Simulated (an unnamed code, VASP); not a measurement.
## Two plane-wave programs on HgC2S2N2

```
Hg C S N
1.0
     5.44166   -2.00284   -0.02916
     5.44166    2.00284   -0.02916
    -0.62670    0.00000    6.41376
Hg C S N
1 2 2 2
Direct
  0.00000 0.00000 0.00000
  0.26706 0.26706 0.22343
  0.73294 0.73294 0.77657
  0.13375 0.13375 0.32641
  0.86625 0.86625 0.67359
  0.36380 0.36380 0.15679
  0.63620 0.63620 0.84321
```

Alike in both runs: functional PBE; dispersion D3(BJ); k mesh 6 × 6 × 4; occupations gaussian, width 0.02 eV; no spin polarisation.

The unnamed code relaxed the structure, and its values are those at the end. VASP's run is a single point on that final structure, the one shown.

|  | VASP | unnamed code |
| --- | --- | --- |
| version | VASP 6.6.1 | unnamed code |
| potentials or method | VASP PAW PBE potentials, release 64 (Hg_sv_GW, C, S, N) | scalar-relativistic, plane waves, PAW |
| plane-wave cutoff (eV) | 700 | 420 |
| valence electrons in the cell | 50 | 50 |

|  | VASP | unnamed code | unnamed code less VASP |
| --- | --- | --- | --- |
| gap on the k mesh at the Fermi level (eV) | 2.20 | 2.18 | -0.020 |
| least direct gap on the mesh (eV) | 2.35 | 2.33 | -0.020 |
| pressure (GPa) | -0.2 | 0.0 | +0.16 |
| rms of the force components (eV/Å) | 0.185 | 0.002 | -0.1826 |

One of these differences is far larger than is usual between the two programs; its cause wasn't traced.

Neither program's run includes spin-orbit coupling. Noted on VASP's run: the standard files for N, O and F lose accuracy on very short bonds.

Time and hardware:

- unnamed code: 43 s of wall time on 2 threads of an Arm Neoverse V2, started by `dft run input.yaml --threads 2 --pin off --max-ram 5120MiB --backend cpu --events-out ev --progress --plain --runs-dir out`.

Each time is that of a single run on a host shared with other jobs, which can slow it. The unnamed code's time covers its whole relaxation, of 8 steps. The unnamed code was a development build.
